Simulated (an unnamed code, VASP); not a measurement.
## One calculation of TiAl3, two programs

The input INCAR:

```
PREC     = Accurate       # precision mode
ENCUT    = 520            # plane-wave cutoff, eV
EDIFF    = 1E-6           # SCF threshold, eV
ISMEAR   = 0              # smearing method
SIGMA    = 0.15           # smearing width, eV
LREAL    = False          # projectors in reciprocal space
LASPH    = True           # aspherical terms in the spheres
NELM     = 80             # most SCF steps
ALGO     = Fast           # electronic algorithm
ISIF     = 2              # what is computed and relaxed
LWAVE    = False          # write WAVECAR
LCHARG   = False          # write CHGCAR
GGA      = PE             # functional
NBANDS   = 18             # bands
```

Contents of KPOINTS:

```
Automatic mesh
0
Gamma
  18 18 18
```

POSCAR

```
TiAl3
1.0
   -1.9226734293      1.9226734293      4.3114047961
    1.9226734293     -1.9226734293      4.3114047961
    1.9226734293      1.9226734293     -4.3114047961
Ti Al
1 3
Direct
    0.0075587001      0.0075587001      0.0000000000
    0.4860834223      0.4860834223      0.0000000000
    0.7502534766      0.2502534766      0.5000000000
    0.2502534766      0.7502534766      0.5000000000
```

Input for the unnamed code:

```yaml
crystal:
  lattice:
    - [-1.9226734293, 1.9226734293, 4.3114047961]
    - [1.9226734293, -1.9226734293, 4.3114047961]
    - [1.9226734293, 1.9226734293, -4.3114047961]
  atoms:
    - { symbol: Ti, position: [0.0075587001, 0.0075587001, 0.0] }
    - { symbol: Al, position: [0.4860834223, 0.4860834223, 0.0] }
    - { symbol: Al, position: [0.7502534766, 0.2502534766, 0.5] }
    - { symbol: Al, position: [0.2502534766, 0.7502534766, 0.5] }
basis:
  ecutwfc: 420
kpoints:
  mp_grid: { grid: [18, 18, 18] }
hamiltonian:
  xc: pbe
scf:
  occupations: { method: gaussian, width: 0.15 }
output:
  forces: true
  stress: true
  eigenvalues: true
```

Change from the starting cell: mode 4 (195.7 1/cm) frozen in, largest displacement -0.120 Å.

Alike in both runs: task single point; functional PBE; k mesh 18 × 18 × 18; occupations gaussian, width 0.15 eV; no spin polarisation.

|  | VASP | unnamed code |
| --- | --- | --- |
| version | VASP 6.6.1 | unnamed code |
| potentials or method | VASP PAW PBE potentials, release 64 (Ti_sv, Al) | scalar-relativistic, plane waves, PAW |
| plane-wave cutoff (eV) | 520 | 420 |
| valence electrons in the cell | 21 | 21 |

VASP gave:

```
gap on the k mesh at the Fermi level (eV) : none
pressure (GPa)                            : 0.2
rms of the force components (eV/Å)        : 0.185
```

**Question.** What did the unnamed code give for the same quantities?

**Answer.** gap on the k mesh at the Fermi level (eV): none; pressure (GPa): 0.3; rms of the force components (eV/Å): 0.185.

Atom by atom the forces differ by 0.000 eV/Å (rms over components). A gap of «none» marks a metal or a gap that the smearing closes.

Time and hardware:

|  | unnamed code | VASP |
| --- | --- | --- |
| wall time | 30 s | not given |
| run on | 2 threads | 1 core |
| processor | Arm Neoverse V1 | AMD EPYC 7R43 (Zen 3) |
| launch command | `dft run input.yaml --threads 2 --pin off --max-ram 5120MiB --backend cpu --events-out ev --progress --plain --runs-dir out` | `mpirun -np 1 vasp_std > vasp.out` |

Each time is that of a single run on a host shared with other jobs, which can slow it. A time includes anything else that the run computed. The unnamed code was a development build. These times show the scale of the cost.
